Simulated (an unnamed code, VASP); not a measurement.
One calculation of Mg3TiCu4, two programs

```xyz
8
Lattice="5.9064 0.0000 0.0000 0.0000 5.9064 0.0000 0.0000 0.0000 3.5538" Properties=species:S:1:pos:R:3 pbc="T T T"
Mg    0.0000    0.0000    2.5288
Mg    2.9532    0.0000    2.5289
Mg    0.0000    2.9532    2.5289
Ti    2.9532    2.9532    2.5254
Cu    4.3459    4.3459    0.7502
Cu    1.5605    1.5605    0.7502
Cu    1.5605    4.3459    0.7502
Cu    4.3459    1.5605    0.7502
```

Alike in both runs: functional PBE; k mesh 4 × 4 × 3; occupations gaussian, width 0.2 eV; no spin polarisation.

The unnamed code relaxed the structure, and its values are those at the end. VASP's run is a single point on that final structure, the one shown.

|  | VASP | unnamed code |
| --- | --- | --- |
| version | VASP 6.6.1 | unnamed code |
| potentials or method | VASP PAW PBE potentials, release 64 (Mg, Ti_sv, Cu) | scalar-relativistic, plane waves, PAW |
| plane-wave cutoff (eV) | 520 | 420 |
| valence electrons in the cell | 62 | 118 |

The unnamed code gave:

```
gap on the k mesh at the Fermi level (eV) : none
pressure (GPa)                            : 0.4
rms of the force components (eV/Å)        : 0.010
```

**Question.** Which values does VASP return?

**Answer.** gap on the k mesh at the Fermi level (eV): none; pressure (GPa): 0.5; rms of the force components (eV/Å): 0.004.

A gap of «none» marks a metal or a gap that the smearing closes. With one functional, cell and mesh, what is left measures potentials, basis and numerics. VASP's potentials hold 62 valence electrons a cell and the unnamed code's 118, so a difference there can come from the potentials and not from the codes.

The k mesh is coarse, so the values compare programs but aren't converged.

Run times:

- unnamed code: 224 s of wall time on 1 thread of an Arm Neoverse V1, started by `dft run input.yaml --threads 1 --pin off --max-ram 2560MiB --backend cpu --events-out ev --progress --plain --runs-dir out`.

Each run was timed once on a shared host, so it is rough. The unnamed code's time covers its whole relaxation, of 17 steps. The unnamed code was a development build. These times show the scale of the cost.
